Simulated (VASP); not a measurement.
# PbS (P6_3/mmc) in VASP: a series of runs, part 3 of 3

VASP 6.6.1. The steps go on from the part before.

### 5 Single point, PBE

File INCAR:

```
PREC = Accurate
ENCUT = 500
EDIFF = 1E-6
ISMEAR = 0
SIGMA = 0.01
LREAL = False
LASPH = True
NELM = 120
ALGO = Normal
ISIF = 2
LWAVE = False
LCHARG = True
GGA = PE
LELF = True
LVHAR = True
NBANDS = 28
GGA_COMPAT = False
```

File KPOINTS:

```
regular mesh
0
Gamma
  6 6 2
```

File POSCAR:

```
PbS
1.0
    4.9970879580      0.0000000000      0.0000000000
   -2.4985439790      4.3276051166      0.0000000000
    0.0000000000      0.0000000000      5.9970707097
Pb S
2 2
Direct
    0.3333333333      0.6666666667      0.2500000000
    0.6666666667      0.3333333333      0.7500000000
    0.6666666667      0.3333333333      0.2500000000
    0.3333333333      0.6666666667      0.7500000000
```

Potentials or basis: VASP PAW PBE potentials, release 64 (Pb_d, S).

The run is started by

```sh
$ cat potpaw_PBE.64/Pb_d/POTCAR potpaw_PBE.64/S/POTCAR > POTCAR
$ mpirun -np 1 vasp_std > vasp.out
```

OUTCAR:

```text
PREC = Accurate
   ENCUT = 500
   EDIFF = 1E-6
   ISMEAR = 0
   LREAL = False
   LASPH = True
   NELM = 120
   ISIF = 2
   GGA = PE

 ion  position               nearest neighbor table
   1  0.333  0.667  0.250-   3 2.89   3 2.89   3 2.89   4 3.00   4 3.00
   2  0.667  0.333  0.750-   4 2.89   4 2.89   4 2.89   3 3.00   3 3.00
   3  0.667  0.333  0.250-   1 2.89   1 2.89   1 2.89   2 3.00   2 3.00
   4  0.333  0.667  0.750-   2 2.89   2 2.89   2 2.89   1 3.00   1 3.00

  LATTYP: Found a hexagonal cell.
 ALAT       =     4.9970879580
 C/A-ratio  =     1.2001130979

  Lattice vectors:

 A1 = (   4.9970879580,   0.0000000000,   0.0000000000)
 A2 = (  -2.4985439790,   4.3276051166,   0.0000000000)
 A3 = (   0.0000000000,   0.0000000000,   5.9970707097)

Analysis of symmetry for initial positions (statically):
=====================================================================
 Subroutine PRICEL returns:
 Original cell was already a primitive cell.

 Routine SETGRP: Setting up the symmetry group for a
 hexagonal supercell.

 Subroutine GETGRP returns: Found 24 space group operations
 (whereof 12 operations were pure point group operations)
 out of a pool of 24 trial point group operations.

The static configuration has the point symmetry D_3d.
 The point group associated with its full space group is D_6h.

Analysis of symmetry for dynamics (positions and initial velocities):
=====================================================================
 Subroutine PRICEL returns:
 Original cell was already a primitive cell.

 Routine SETGRP: Setting up the symmetry group for a
 hexagonal supercell.

 Subroutine GETGRP returns: Found 24 space group operations
 (whereof 12 operations were pure point group operations)
 out of a pool of 24 trial point group operations.

The dynamic configuration has the point symmetry D_3d.
 The point group associated with its full space group is D_6h.

 Subroutine INISYM returns: Found 24 space group operations
 (whereof 12 operations are pure point group operations),
 and found     1 'primitive' translations

----------------------------------------------------------------------------------------

                                     Primitive cell

  volume of cell :     129.6892

  direct lattice vectors                    reciprocal lattice vectors
     4.997087958  0.000000000  0.000000000     0.200116550  0.115537344  0.000000000
    -2.498543979  4.327605117  0.000000000     0.000000000  0.231074688  0.000000000
     0.000000000  0.000000000  5.997070710     0.000000000  0.000000000  0.166748076

  length of vectors
     4.997087958  4.997087958  5.997070710     0.231074688  0.231074688  0.166748076

  position of ions in fractional coordinates (direct lattice)
     0.333333333  0.666666667  0.250000000
     0.666666667  0.333333333  0.750000000
     0.666666667  0.333333333  0.250000000
     0.333333333  0.666666667  0.750000000

  ion indices of the primitive-cell ions
   primitive index   ion index
                 1           1
                 2           2
                 3           3
                 4           4

[... 29 lines left out ...]
  0.166667 -0.000000  0.000000      6.000000
  0.333333 -0.000000  0.000000      6.000000
  0.500000  0.000000  0.000000      3.000000
  0.166667  0.166667  0.000000      6.000000
  0.333333  0.166667  0.000000     12.000000
  0.333333  0.333333  0.000000      2.000000
  0.000000  0.000000  0.500000      1.000000
  0.166667 -0.000000  0.500000      6.000000
  0.333333 -0.000000  0.500000      6.000000
  0.500000  0.000000  0.500000      3.000000
  0.166667  0.166667  0.500000      6.000000
  0.333333  0.166667  0.500000     12.000000
  0.333333  0.333333  0.500000      2.000000
   k-points           NKPTS =     14   k-points in BZ     NKDIM =     14   number of bands    NBANDS=     28
   number of dos      NEDOS =    301   number of ions     NIONS =      4
   total plane-waves  NPLWV =  62208
   dimension x,y,z NGX =    36 NGY =   36 NGZ =   48
   dimension x,y,z NGXF=    72 NGYF=   72 NGZF=   96
   ions per type =               2   2
   NGX,Y,Z   is equivalent  to a cutoff of  11.98, 11.98, 13.31 a.u.
   NGXF,Y,Z  is equivalent  to a cutoff of  23.95, 23.95, 26.61 a.u.
 SYSTEM =  unknown system
   PREC   = accura    normal or accurate (medium, high low for compatibility)
   ISTART =      0    job   : 0-new  1-cont  2-samecut
   ICHARG =      2    charge: 1-file 2-atom 10-const
   ISPIN  =      1    spin polarized calculation?
   LNONCOLLINEAR =      F non collinear calculations
   LSORBIT =      F    spin-orbit coupling
   LASPH  =      T    aspherical Exc in radial PAW
   ENCUT  =  500.0 eV  36.75 Ry    6.06 a.u.   9.11  9.11 10.93*2*pi/ulx,y,z
   NELM   =    120;   NELMIN=  2; NELMDL= -5     # of ELM steps
   EDIFF  = 0.1E-05   stopping-criterion for ELM
   LREAL  =      F    real-space projection
   EDIFFG = 0.1E-04   stopping-criterion for IOM
   NSW    =      0    number of steps for IOM
   IBRION =     -1    ionic relax: 0-MD 1-quasi-New 2-CG
   NFREE  =      0    steps in history (QN), initial steepest desc. (CG)
   ISIF   =      2    stress and relaxation
   ISYM   =      2    0-nonsym 1-usesym 2-fastsym
   POTIM  = 0.5000    time-step for ionic-motion
   TEBEG  =    0.0;   TEEND  =   0.0 temperature during run
   PSTRESS=    0.0 pullay stress
   NELECT =      40.0000    total number of electrons
   NUPDOWN=      -1.0000    fix difference up-down
   EMIN   =  10.00;   EMAX   =-10.00  energy-range for DOS
   EFERMI =   0.00;   METHOD = LEGACY
   ISMEAR =     0;   SIGMA  =   0.01  broadening in eV -4-tet -1-fermi 0-gaus
   EFERMI_NEDOS =   21; number of points for ismear=-14 and -15
   IALGO  =     38    algorithm
   IMIX   =      4    mixing-type and parameters
     AMIX     =   0.40;   BMIX     =  1.00
     AMIX_MAG =   1.60;   BMIX_MAG =  1.00
  volume/ion in A,a.u.               =      32.42       218.80
  Fermi-wavevector in a.u.,A,eV,Ry     =   1.106098  2.090222 16.646082  1.223453
  Thomas-Fermi vector in A             =   2.242594
   LORBIT       =      0    0 simple, 1 ext, 2 COOP (PROOUT), +10 PAW based schemes
   GGA     = PE    functional components
   LHFCALC =     F    Hartree Fock is set to
   AEXX    =    0.0000 exact exchange contribution
   IVDW    =     0    specifies the selected vdW correction
   LEPSILON=     F    determine dielectric tensor
   LRPA    =     F    only Hartree local field effects (RPA)
 non-spin polarized calculation
 Gauss-broadening in eV      SIGMA  =   0.01
  energy-cutoff  :      500.00
  volume of cell :      129.69
 maximum number of plane-waves:      3308
   NGX = 19   NGY = 19   NGZ = 21

 number of electron      40.0000005 magnetization

 Free energy of the ion-electron system (eV)
  ---------------------------------------------------
  ext. energy  EPLUGINS =         0.00000000
  ---------------------------------------------------
  free energy    TOTEN  =       -16.87256156 eV

  energy without entropy =      -16.87256156  energy(sigma->0) =      -16.87256156

 E-fermi :   3.8245     XC(G=0):  -8.3926

 val. band max:        3.7423270217   @ k =   0.3333   0.3333   0.5000
 cond. band min:       5.1351262767   @ k =   0.3333   0.3333   0.5000
 fundamental gap:      1.3927992550
 Fermi energy:         3.8245061813

 k-point     1 :       0.0000    0.0000    0.0000
  band No.  band energies     occupation
      1     -13.0742      2.00000
      2     -12.9763      2.00000
      3     -12.9763      2.00000
      4     -12.9572      2.00000
      5     -12.9538      2.00000
      6     -12.9538      2.00000
[... 423 lines left out ...]
     27      10.5157      0.00000
     28      10.5157      0.00000

------------------------ aborting loop because EDIFF is reached ----------------------------------------

  FORCE on cell =-STRESS in cart. coord.  units (eV):
  Direction    XX          YY          ZZ          XY          YZ          ZX
  --------------------------------------------------------------------------------------
  -------------------------------------------------------------------------------------
  Total        0.0438747      0.0438747      3.5529358      0.0000000      0.0000000      0.0000000
  in kB        0.5420273      0.5420273     43.8928880      0.0000000      0.0000000      0.0000000
  external PRESSURE =      14.9923142 kB  Pullay stress =       0.0000000 kB

 VOLUME and BASIS-vectors are now :
 -----------------------------------------------------------------------------
  energy-cutoff  :      500.00
  volume of cell :      129.69
      direct lattice vectors                 reciprocal lattice vectors
     4.997087958  0.000000000  0.000000000     0.200116550  0.115537344  0.000000000
    -2.498543979  4.327605117  0.000000000     0.000000000  0.231074688  0.000000000
     0.000000000  0.000000000  5.997070710     0.000000000  0.000000000  0.166748076

 POSITION                                       TOTAL-FORCE (eV/Angst)
 -----------------------------------------------------------------------------------
     -0.00000      2.88507      1.49927        -0.000000      0.000000     -0.000000
      2.49854      1.44254      4.49780         0.000000     -0.000000      0.000000
      2.49854      1.44254      1.49927         0.000000     -0.000000      0.000000
     -0.00000      2.88507      4.49780        -0.000000      0.000000      0.000000
 -----------------------------------------------------------------------------------
    total drift:                                0.000000      0.000000      0.000000

  FREE ENERGIE OF THE ION-ELECTRON SYSTEM (eV)
  ---------------------------------------------------
  free  energy   TOTEN  =       -16.8725615554 eV

  energy  without entropy=      -16.8725615554  energy(sigma->0) =      -16.87256156
```

stdout:

```text
POSCAR found type information on POSCAR PbS
 POSCAR found :  2 types and       4 ions
 scaLAPACK will be used
 LDA part: xc-table for (Slater+PW92), standard interpolation
 POSCAR, INCAR and KPOINTS ok, starting setup
 FFT: planning ... GRIDC
 FFT: planning ... GRID_SOFT
 FFT: planning ... GRID
 WAVECAR not read
 entering main loop
```

Run time: 63 s. Hardware: 1 thread of Intel Xeon 6975P-C, shared host; peak memory 0.25 GiB.

What came out:

```yaml
Free_energy: -16.8726 eV
Pressure: 1.5 GPa
Band_gap_on_the_k_mesh: 1.39 eV, direct
```

Stress tensor (GPa, compression positive):
```
0.05 0.00 0.00
0.00 0.05 0.00
0.00 0.00 4.39
```

Levels at points of the mesh, in eV from the valence-band top:
```tsv
k point	band 16	band 17	band 18	band 19	band 20	band 21	band 22	band 23	band 24	band 25
(0.00, 0.00, 0.00)	-3.03	-3.03	-1.88	-1.87	-1.87	2.00	2.00	3.35	3.35	5.04
(0.50, 0.00, 0.00)	-3.68	-2.85	-2.25	-2.09	-0.72	2.97	3.10	4.17	4.41	5.09
(0.00, 0.00, 0.50)	-2.45	-2.45	-2.45	-1.31	-1.31	2.30	2.30	2.30	2.30	2.55
(0.50, 0.00, 0.50)	-3.02	-1.87	-1.87	-0.64	-0.64	1.59	1.59	3.08	3.08	4.32
```

Caveat: the k points lie up to 0.52 Å⁻¹ apart; spin-orbit coupling is left out, which moves the levels of the heavy elements.

### 6 Single point, LDA

File INCAR:

```
PREC = Accurate ; ENCUT = 500
EDIFF = 1E-6 ; ISMEAR = 0
SIGMA = 0.01 ; LREAL = False
LASPH = True ; NELM = 120
ALGO = Normal ; ISIF = 2
LWAVE = False ; LCHARG = True
GGA = CA ; LELF = True
LVHAR = True ; NBANDS = 28
GGA_COMPAT = False
```

File KPOINTS:

```
Automatic mesh
0
Gamma
  6 6 2
```

POSCAR is that of step 5.

Potentials or basis: VASP PAW LDA potentials, release 64 (Pb_d, S).

The run is started by

```sh
$ cat potpaw_LDA.64/Pb_d/POTCAR potpaw_LDA.64/S/POTCAR > POTCAR
$ mpirun -np 1 vasp_std > vasp.out
```

Run time: 60 s. Hardware: 1 thread of Intel Xeon 6975P-C, shared host; peak memory 0.21 GiB.

Results (log left out):

| Quantity | Value |
| --- | --- |
| Free energy | -18.9864 eV |
| Pressure | -1.9 GPa |
| Band gap on the k mesh | 1.22 eV, direct |

Stress tensor (GPa, compression positive):
```
-3.28  0.00  0.00
 0.00 -3.28  0.00
 0.00  0.00  0.85
```

Levels at points of the mesh, in eV from the valence-band top:
| k point | band 16 | band 17 | band 18 | band 19 | band 20 | band 21 | band 22 | band 23 | band 24 | band 25 |
| --- | --- | --- | --- | --- | --- | --- | --- | --- | --- | --- |
| (0.00, 0.00, 0.00) | -3.05 | -3.05 | -1.89 | -1.86 | -1.86 | 1.86 | 1.86 | 3.25 | 3.25 | 4.72 |
| (0.50, 0.00, 0.00) | -3.73 | -2.89 | -2.26 | -2.17 | -0.73 | 2.82 | 2.95 | 4.01 | 4.29 | 4.98 |
| (0.00, 0.00, 0.50) | -2.46 | -2.46 | -2.46 | -1.33 | -1.33 | 2.18 | 2.18 | 2.18 | 2.18 | 2.40 |
| (0.50, 0.00, 0.50) | -3.05 | -1.90 | -1.90 | -0.66 | -0.66 | 1.43 | 1.43 | 2.95 | 2.95 | 4.21 |

Caveat: the k points lie up to 0.52 Å⁻¹ apart; spin-orbit coupling is left out, which moves the levels of the heavy elements.

### 7 Single point, r2SCAN

POSCAR is that of step 6.

File INCAR.step1:

```
PREC     = Accurate       # precision mode
ENCUT    = 550            # plane-wave cutoff, eV
ISMEAR   = 0              # smearing method
SIGMA    = 0.01           # smearing width, eV
LREAL    = F              # projectors in reciprocal space
LASPH    = T              # aspherical terms in the spheres
NELM     = 120            # most SCF steps
NBANDS   = 28             # bands
GGA      = PE             # functional
ALGO     = Normal         # electronic algorithm
EDIFF    = 1E-5           # SCF threshold, eV
LWAVE    = T              # write WAVECAR
LCHARG   = F              # write CHGCAR
GGA_COMPAT= F
```

File INCAR.step2:

```
PREC     = Accurate       # precision mode
ENCUT    = 550            # plane-wave cutoff, eV
EDIFF    = 1E-6           # SCF threshold, eV
ISMEAR   = 0              # smearing method
SIGMA    = 0.01           # smearing width, eV
LREAL    = F              # projectors in reciprocal space
LASPH    = T              # aspherical terms in the spheres
NELM     = 120            # most SCF steps
ALGO     = Normal         # electronic algorithm
ISIF     = 2              # what is computed and relaxed
LWAVE    = F              # write WAVECAR
LCHARG   = F              # write CHGCAR
METAGGA  = R2SCAN         # meta-GGA
LMIXTAU  = T            
NBANDS   = 28             # bands
ISTART   = 1            
GGA_COMPAT= F
```

File KPOINTS:

```
regular mesh
0
Gamma
  6 6 2
```

Potentials or basis: VASP PAW PBE potentials, release 64 (Pb_d, S).

The run is started by

```sh
$ cat potpaw_PBE.64/Pb_d/POTCAR potpaw_PBE.64/S/POTCAR > POTCAR
$ cp INCAR.step1 INCAR
$ mpirun -np 1 vasp_std > vasp.out
$ cp INCAR.step2 INCAR
$ mpirun -np 1 vasp_std > vasp.out
```

Run time: 5.1 min. Hardware: 1 thread of Intel Xeon 6975P-C, shared host; peak memory 0.31 GiB.

It converged, with:

| Property | Result |
| --- | --- |
| Free energy | -130.4108 eV |
| Pressure | 0.7 GPa |
| Band gap on the k mesh | 1.72 eV, direct |

Stress tensor (GPa, compression positive):
```
-0.61  0.00  0.00
 0.00 -0.61  0.00
 0.00  0.00  3.47
```

Levels at points of the mesh, in eV from the valence-band top:
| k point | band 17 | band 18 | band 19 | band 20 | band 21 | band 22 | band 23 | band 24 |
| --- | --- | --- | --- | --- | --- | --- | --- | --- |
| (0.00, 0.00, 0.00) | -3.16 | -2.00 | -2.00 | -2.00 | 2.21 | 2.21 | 3.62 | 3.62 |
| (0.50, 0.00, 0.00) | -2.97 | -2.39 | -2.16 | -0.75 | 3.24 | 3.29 | 4.42 | 4.73 |
| (0.00, 0.00, 0.50) | -2.58 | -2.58 | -1.37 | -1.37 | 2.52 | 2.52 | 2.52 | 2.52 |
| (0.50, 0.00, 0.50) | -1.98 | -1.98 | -0.67 | -0.67 | 1.89 | 1.89 | 3.31 | 3.31 |

Caveat: the k points lie up to 0.52 Å⁻¹ apart; the PAW data sets were made with another functional, which shifts forces and pressure a little; spin-orbit coupling is left out, which moves the levels of the heavy elements. A k mesh can miss the band edges.

### 8 Overview

| level | potentials or basis | k mesh | cutoff (eV) | gap on the mesh (eV) | pressure (GPa) |
| --- | --- | --- | --- | --- | --- |
| PBEsol | VASP PAW PBE potentials, release 64 (Pb_d, S) | 3 × 3 × 2 | 500 | 1.30 | -0.7 |
| r2SCAN | VASP PAW PBE potentials, release 64 (Pb_d, S) | 3 × 3 × 2 | 550 | 1.72 | 0.7 |
| PBE | VASP PAW PBE potentials, release 64 (Pb_d, S) | 6 × 6 × 2 | 500 | 1.39 | 1.5 |
| LDA | VASP PAW LDA potentials, release 64 (Pb_d, S) | 6 × 6 × 2 | 500 | 1.22 | -1.9 |
| r2SCAN | VASP PAW PBE potentials, release 64 (Pb_d, S) | 6 × 6 × 2 | 550 | 1.72 | 0.7 |

Alike in all rows: task single point; no spin polarisation; cell as given; smearing gaussian 0.01 eV.

Caveats: all runs use coarse meshes; spin-orbit coupling is left out, which moves the levels of the heavy elements; the PAW data sets were made with another functional, which shifts forces and pressure a little (some runs).

Total energies depend on the potentials used, so only differences within one code and one set of settings carry meaning.
